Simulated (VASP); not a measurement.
# SiO2 (P1) in VASP: single point with PBE

Aim: the single point of SiO2 with PBE.

Program: VASP 6.6.1. These are calculated values, not measurements. Logs are shortened: lines on timing, memory, paths and dates and some standing lists are left out, and cuts for length are marked.

## Step 1: The cell of the first run

The typed cell holds 216 atoms: a = 15.190 Å, b = 15.190 Å, c = 20.254 Å, α = 121.42°, β = 121.42°, γ = 87.56°.

## Step 2: Single point, PBE

File INCAR:

```
PREC = Accurate
ENCUT = 600
EDIFF = 1E-6
ISMEAR = 0
SIGMA = 0.01
LREAL = Auto
LASPH = True
NELM = 120
ALGO = Normal
ISIF = 2
LWAVE = False
LCHARG = False
GGA = PE
NBANDS = 690
GGA_COMPAT = False
NCORE = 4
```

File KPOINTS:

```
regular mesh
0
Gamma
  1 1 1
```

File POSCAR:

```
SiO2
1.0
   -7.4318700000      7.4318700000     10.9670130000
    7.4318700000     -7.4318700000     10.9670130000
    9.9091600000      9.9091600000    -14.6226840000
Si O
72 144
Direct
    0.0061570000     -0.0017450000      0.0007800000
    0.2503860000      0.0855330000      0.1222310000
   -0.0019570000      0.0007070000      0.2504540000
    0.2501390000      0.0810830000      0.3753780000
    0.0036880000     -0.0029140000      0.4995790000
    0.2442930000      0.0837090000      0.6215240000
[... 208 lines left out ...]
    0.9240410000      0.7073260000      0.7895940000
    0.9614830000      0.6772630000      0.9122260000
```

Potentials or basis: VASP PAW PBE potentials, release 64 (Si, O).

Launch:

```console
> cat potpaw_PBE.64/Si/POTCAR potpaw_PBE.64/O/POTCAR > POTCAR
> mpirun -np 8 vasp_gam > vasp.out
```

OUTCAR:

```text
PREC = Accurate
   ENCUT = 600
   EDIFF = 1E-6
   ISMEAR = 0
   LREAL = Auto
   LASPH = True
   NELM = 120
   ISIF = 2
   GGA = PE

 ion  position               nearest neighbor table
   1  0.006  0.998  0.001-  73 1.54 184 1.55 214 1.57 171 1.70   2 3.01  50 3.09  72 3.09  56 3.13

   2  0.250  0.086  0.122-  75 1.55  74 1.58  76 1.62  73 1.63  35 3.00   1 3.01  25 3.10  27 3.13

   3  0.998  0.001  0.250- 175 1.55 172 1.59  77 1.60 202 1.67  66 3.10   4 3.10  52 3.11  50 3.12

   4  0.250  0.081  0.375-  80 1.57  78 1.63  77 1.68  79 1.76  29 3.00  37 3.06   3 3.10  27 3.11

   5  0.004  0.997  0.500- 206 1.50  81 1.57 179 1.66 176 1.67   6 2.97  68 3.04  52 3.06  54 3.10

   6  0.244  0.084  0.622-  81 1.62  82 1.63  83 1.66  84 1.74   5 2.97  31 3.09  29 3.11
   7  0.997  0.004  0.752- 183 1.46 180 1.54  85 1.62 210 1.65  56 3.02  54 3.08   8 3.10  70 3.14
[... 27 lines left out ...]
  24  0.249  0.753  0.875- 117 1.54 118 1.61 120 1.68 119 1.68  25 3.06  41 3.12  23 3.14
  25  0.335  0.001  0.997-  88 1.59 118 1.60 121 1.62  75 1.70   8 2.98  24 3.06   2 3.10  26 3.11

  26  0.588  0.087  0.127- 123 1.54 122 1.56 121 1.65 124 1.66  49 2.98  59 3.02  51 3.04  25 3.11

  27  0.333  0.999  0.248-  79 1.56 106 1.57 125 1.61  76 1.61  18 3.03  28 3.03   4 3.11   2 3.13

  28  0.579  0.083  0.373- 127 1.59 125 1.60 126 1.60 128 1.66  27 3.03  53 3.08
  29  0.331  0.000  0.497-  80 1.58  83 1.61 129 1.63 110 1.65   4 3.00  20 3.09   6 3.11  30 3.13

  30  0.585  0.086  0.624- 131 1.49 129 1.61 130 1.62 132 1.67  63 3.00  53 3.01  29 3.13
  31  0.333  0.002  0.749-  84 1.52  87 1.61 133 1.65 114 1.66  32 3.04  22 3.09   8 3.09   6 3.09

  32  0.580  0.080  0.876- 133 1.55 136 1.55 135 1.63 134 1.67  49 3.01  31 3.04  57 3.10  55 3.14

  33  0.338  0.333  0.999- 137 1.53 104 1.57  86 1.61  91 1.67  34 3.01  16 3.13   8 3.15
  34  0.583  0.416  0.125- 140 1.56 138 1.60 139 1.61 137 1.67  33 3.01  67 3.03  59 3.10  57 3.15

  35  0.333  0.329  0.250-  74 1.57 141 1.61  95 1.65  92 1.67   2 3.00  36 3.02  12 3.03  10 3.10
[... 33 lines left out ...]
  57  0.664  0.331  0.994- 152 1.51 134 1.58 185 1.64 139 1.66  40 2.94  58 3.09  32 3.10  34 3.15

  58  0.915  0.422  0.125- 185 1.62 186 1.64 188 1.66 187 1.70  19 3.06   9 3.08  57 3.09  11 3.11

  59  0.667  0.333  0.251- 143 1.58 122 1.60 189 1.61 140 1.67  26 3.02  34 3.10  60 3.10
  60  0.918  0.417  0.376- 192 1.62 191 1.64 189 1.65 190 1.65  11 3.06  21 3.06  13 3.07  59 3.10

  61  0.669  0.339  0.501- 147 1.57 193 1.60 144 1.62 126 1.72  36 2.99  62 3.02
  62  0.914  0.414  0.621- 196 1.55 193 1.57 195 1.63 194 1.67  61 3.02  13 3.07  23 3.10
  63  0.666  0.330  0.751- 130 1.57 197 1.61 151 1.64 148 1.66  30 3.00  40 3.06  64 3.08  38 3.15

  64  0.916  0.420  0.877- 198 1.56 197 1.60 199 1.61 200 1.67  17 3.03   9 3.07  63 3.08  15 3.08

  65  0.667  0.659  0.000- 150 1.52 155 1.58 168 1.61 201 1.66  40 3.05  42 3.12  66 3.13
  66  0.921  0.749  0.122- 203 1.50 204 1.58 202 1.59 201 1.64  19 3.03  17 3.03   3 3.10  65 3.13

  67  0.669  0.662  0.250- 156 1.57 205 1.58 138 1.59 159 1.63  34 3.03  68 3.05  44 3.10
  68  0.916  0.750  0.376- 207 1.60 208 1.61 205 1.64 206 1.68   5 3.04  67 3.05  21 3.06  19 3.14
[... 151 lines left out ...]
 215  0.924  0.707  0.790-  23 1.59  72 1.61
 216  0.961  0.677  0.912-  72 1.56  17 1.62

  Warning from LATTYP: Got some problem with cell dimensions!
  Tried to take original basis but could not verify dimensions!
  LATTYP: Found a base centered monoclinic cell.
 ALAT       =    21.9340260000
 B/A-ratio  =     0.9583513166
 C/A-ratio  =     0.7206285053
 COS(beta)  =    -0.4625591839

  Lattice vectors:

 A1 = (   7.4318700000,  -7.4318700000, -10.9670130000)
 A2 = (  -7.4318700000,   7.4318700000, -10.9670130000)
 A3 = (   9.9091600000,   9.9091600000,   7.3113420000)

Analysis of symmetry for initial positions (statically):
=====================================================================
 Subroutine PRICEL returns:
 Original cell was already a primitive cell.

 Routine SETGRP: Setting up the symmetry group for a
 base centered monoclinic supercell.

 Subroutine GETGRP returns: Found  1 space group operations
 (whereof  1 operations were pure point group operations)
 out of a pool of  4 trial point group operations.

The static configuration has the point symmetry C_1 .

Analysis of symmetry for dynamics (positions and initial velocities):
=====================================================================
 Subroutine PRICEL returns:
 Original cell was already a primitive cell.

 Routine SETGRP: Setting up the symmetry group for a
 base centered monoclinic supercell.

 Subroutine GETGRP returns: Found  1 space group operations
 (whereof  1 operations were pure point group operations)
 out of a pool of  4 trial point group operations.

The dynamic configuration has the point symmetry C_1 .

 Subroutine INISYM returns: Found  1 space group operations
 (whereof  1 operations are pure point group operations),
 and found     1 'primitive' translations

----------------------------------------------------------------------------------------

                                     Primitive cell

  volume of cell :    3230.6008

  direct lattice vectors                    reciprocal lattice vectors
    -7.431870000  7.431870000 10.967013000     0.000000000  0.067277818  0.045591265
     7.431870000 -7.431870000 10.967013000     0.067277818  0.000000000  0.045591265
     9.909160000  9.909160000-14.622684000     0.050458364  0.050458364  0.000000000

  length of vectors
    15.190153309 15.190153309 20.253537745     0.081270341  0.081270341  0.071358902

  position of ions in fractional coordinates (direct lattice)
     0.006157000  0.998255000  0.000780000
     0.250386000  0.085533000  0.122231000
     0.998043000  0.000707000  0.250454000
     0.250139000  0.081083000  0.375378000
     0.003688000  0.997086000  0.499579000
     0.244293000  0.083709000  0.621524000
[... 77 lines left out ...]
     0.292042000  0.004435000  0.663284000
     0.124501000  0.070929000  0.837005000
   k-points           NKPTS =      1   k-points in BZ     NKDIM =      1   number of bands    NBANDS=    690
   number of dos      NEDOS =    301   number of ions     NIONS =    216
   total plane-waves  NPLWV = ******
   dimension x,y,z NGX =   126 NGY =  126 NGZ =  162
   dimension x,y,z NGXF=   252 NGYF=  252 NGZF=  324
   ions per type =              72 144
   NGX,Y,Z   is equivalent  to a cutoff of  13.79, 13.79, 13.30 a.u.
   NGXF,Y,Z  is equivalent  to a cutoff of  27.58, 27.58, 26.59 a.u.
 SYSTEM =  unknown system
   PREC   = accura    normal or accurate (medium, high low for compatibility)
   ISTART =      0    job   : 0-new  1-cont  2-samecut
   ICHARG =      2    charge: 1-file 2-atom 10-const
   ISPIN  =      1    spin polarized calculation?
   LNONCOLLINEAR =      F non collinear calculations
   LSORBIT =      F    spin-orbit coupling
   LASPH  =      T    aspherical Exc in radial PAW
   ENCUT  =  600.0 eV  44.10 Ry    6.64 a.u.  30.34 30.34 40.45*2*pi/ulx,y,z
   NELM   =    120;   NELMIN=  2; NELMDL= -5     # of ELM steps
   EDIFF  = 0.1E-05   stopping-criterion for ELM
   LREAL  =      T    real-space projection
   EDIFFG = 0.1E-04   stopping-criterion for IOM
   NSW    =      0    number of steps for IOM
   IBRION =     -1    ionic relax: 0-MD 1-quasi-New 2-CG
   NFREE  =      0    steps in history (QN), initial steepest desc. (CG)
   ISIF   =      2    stress and relaxation
   ISYM   =      2    0-nonsym 1-usesym 2-fastsym
   POTIM  = 0.5000    time-step for ionic-motion
   TEBEG  =    0.0;   TEEND  =   0.0 temperature during run
   PSTRESS=    0.0 pullay stress
   NELECT =    1152.0000    total number of electrons
   NUPDOWN=      -1.0000    fix difference up-down
   EMIN   =  10.00;   EMAX   =-10.00  energy-range for DOS
   EFERMI =   0.00;   METHOD = LEGACY
   ISMEAR =     0;   SIGMA  =   0.01  broadening in eV -4-tet -1-fermi 0-gaus
   EFERMI_NEDOS =   21; number of points for ismear=-14 and -15
   IALGO  =     38    algorithm
   IMIX   =      4    mixing-type and parameters
     AMIX     =   0.40;   BMIX     =  1.00
     AMIX_MAG =   1.60;   BMIX_MAG =  1.00
  volume/ion in A,a.u.               =      14.96       100.93
  Fermi-wavevector in a.u.,A,eV,Ry     =   1.160908  2.193798 18.336680  1.347708
  Thomas-Fermi vector in A             =   2.297486
   LORBIT       =      0    0 simple, 1 ext, 2 COOP (PROOUT), +10 PAW based schemes
   GGA     = PE    functional components
   LHFCALC =     F    Hartree Fock is set to
   AEXX    =    0.0000 exact exchange contribution
   IVDW    =     0    specifies the selected vdW correction
   LEPSILON=     F    determine dielectric tensor
   LRPA    =     F    only Hartree local field effects (RPA)
 non-spin polarized calculation
 Gauss-broadening in eV      SIGMA  =   0.01
  energy-cutoff  :      600.00
  volume of cell :     3230.60
 maximum number of plane-waves:     53919
 NGX is ok and might be reduce to   112
   NGX = 61   NGY = 61   NGZ = 81

 number of electron    1151.9999997 magnetization

 Free energy of the ion-electron system (eV)
  ---------------------------------------------------
  ext. energy  EPLUGINS =         0.00000000
  ---------------------------------------------------
  free energy    TOTEN  =     -1691.97327820 eV

  energy without entropy =    -1691.97327820  energy(sigma->0) =    -1691.97327820

 E-fermi :   0.4365     XC(G=0):  -8.1724

 val. band max:        0.3580088858   @ k =   0.0000   0.0000   0.0000
 cond. band min:       5.3351197752   @ k =   0.0000   0.0000   0.0000
 fundamental gap:      4.9771108894
 Fermi energy:         0.4365187766

 k-point     1 :       0.0000    0.0000    0.0000
  band No.  band energies     occupation
      1     -20.1751      2.00000
      2     -20.0156      2.00000
      3     -19.9433      2.00000
      4     -19.9154      2.00000
      5     -19.8259      2.00000
      6     -19.8104      2.00000
[... 580 lines left out ...]
    587       6.8756      0.00000
    588       7.1369      0.00000
 [bands above 588 left out]

------------------------ aborting loop because EDIFF is reached ----------------------------------------

  FORCE on cell =-STRESS in cart. coord.  units (eV):
  Direction    XX          YY          ZZ          XY          YZ          ZX
  --------------------------------------------------------------------------------------
  -------------------------------------------------------------------------------------
  Total      116.3470327    127.5812008    106.6616952      6.3039742    -13.9634933      6.0403387
  in kB       57.7009016     63.2723512     52.8975758      3.1263796     -6.9250254      2.9956328
  external PRESSURE =      57.9569429 kB  Pullay stress =       0.0000000 kB

 VOLUME and BASIS-vectors are now :
 -----------------------------------------------------------------------------
  energy-cutoff  :      600.00
  volume of cell :     3230.60
      direct lattice vectors                 reciprocal lattice vectors
    -7.431870000  7.431870000 10.967013000     0.000000000  0.067277818  0.045591265
     7.431870000 -7.431870000 10.967013000     0.067277818  0.000000000  0.045591265
     9.909160000  9.909160000-14.622684000     0.050458364  0.050458364  0.000000000

 POSITION                                       TOTAL-FORCE (eV/Angst)
 -----------------------------------------------------------------------------------
      7.38087     -7.36541     11.00399         2.413191     -1.781796     -2.841783
     -0.01396      2.43637      1.89668         0.415087      0.419614     -3.072176
     -4.93028      9.89386      7.29099        -2.546132      0.361988     -0.265206
      2.46328      4.97608     -1.85652        -0.967740     -4.048030      2.047284
     12.33321     -2.43240      3.67032         3.693772     -4.315305      1.420570
      4.96534      7.35222     -5.49115        -0.731834      2.230214      0.381438
[... 208 lines left out ...]
      6.21362      9.43481      6.34524        -0.069065     -0.669165      0.216538
      6.92711     11.15168      4.63296        -0.686711      2.118829     -1.959886
 -----------------------------------------------------------------------------------
    total drift:                               -0.000973     -0.024790      0.000744

  FREE ENERGIE OF THE ION-ELECTRON SYSTEM (eV)
  ---------------------------------------------------
  free  energy   TOTEN  =     -1691.9732782019 eV

  energy  without entropy=    -1691.9732782019  energy(sigma->0) =    -1691.97327820
```

Run time: 14 min. Hardware: 8 MPI ranks of Intel Xeon Platinum 8488C (Sapphire Rapids), shared host; peak memory 0.77 GiB.

What came out:

```yaml
Free_energy: -1691.9733 eV
Pressure: 5.8 GPa
Largest_force: 12.243 eV/Å
Band_gap_on_the_k_mesh: 4.98 eV
```

Stress tensor (GPa, compression positive):
```
 5.77  0.31  0.30
 0.31  6.33 -0.69
 0.30 -0.69  5.29
```

Caveat: the k points lie up to 0.45 Å⁻¹ apart; an odd mesh through Γ misses points on the zone boundary, where band edges can lie; forces of over 1 eV/Å act on the atoms, so gaps and moduli don't describe the material at rest.
